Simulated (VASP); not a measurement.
Here is a VASP 6.6.1 calculation.

INCAR

```
SYSTEM = AlNi
  ALGO = Normal
  EDIFF = 1E-6
  ENCUT = 600
  GGA = PE
  GGA_COMPAT = .False.
  ISIF = 2
  ISMEAR = 0
  IVDW = 12
  LASPH = .True.
  LCHARG = .False.
  LREAL = .False.
  LWAVE = .False.
  NBANDS = 14
  NELM = 120
  PREC = Accurate
  SIGMA = 0.1
```

File KPOINTS:

```
k-points
0
Gamma
  14 14 14
  0 0 0
```

Contents of POSCAR:

```
AlNi
1.0
    2.8569508681      0.0000000000      0.0000000000
    0.0000000000      2.8569508681      0.0000000000
    0.0000000000      0.0000000000      2.8569508681
Ni Al
1 1
Direct
    0.0000000000      0.0000000000      0.0000000000
    0.5000000000      0.5000000000      0.5000000000
```

Potentials or basis: VASP PAW PBE potentials, release 64 (Ni, Al).

Run with:

```sh
$ cat potpaw_PBE.64/Ni/POTCAR potpaw_PBE.64/Al/POTCAR > POTCAR
$ mpirun -np 1 vasp_std > vasp.out
```

(1) What does it give for the pressure?

(2) Estimate the band gap on the k mesh.

(3) What does it give for the dispersion energy per atom?

Answers

(1) 0.0 GPa.

(2) zero (an odd number of electrons rules out a gap without spin polarisation).

(3) -0.455 eV.

Cost: the PBE+D3(BJ) single point behind this (2 atoms in its input) took 41 s of wall time on one MPI rank of Intel Xeon (Emerald Rapids). The host was shared with other jobs.
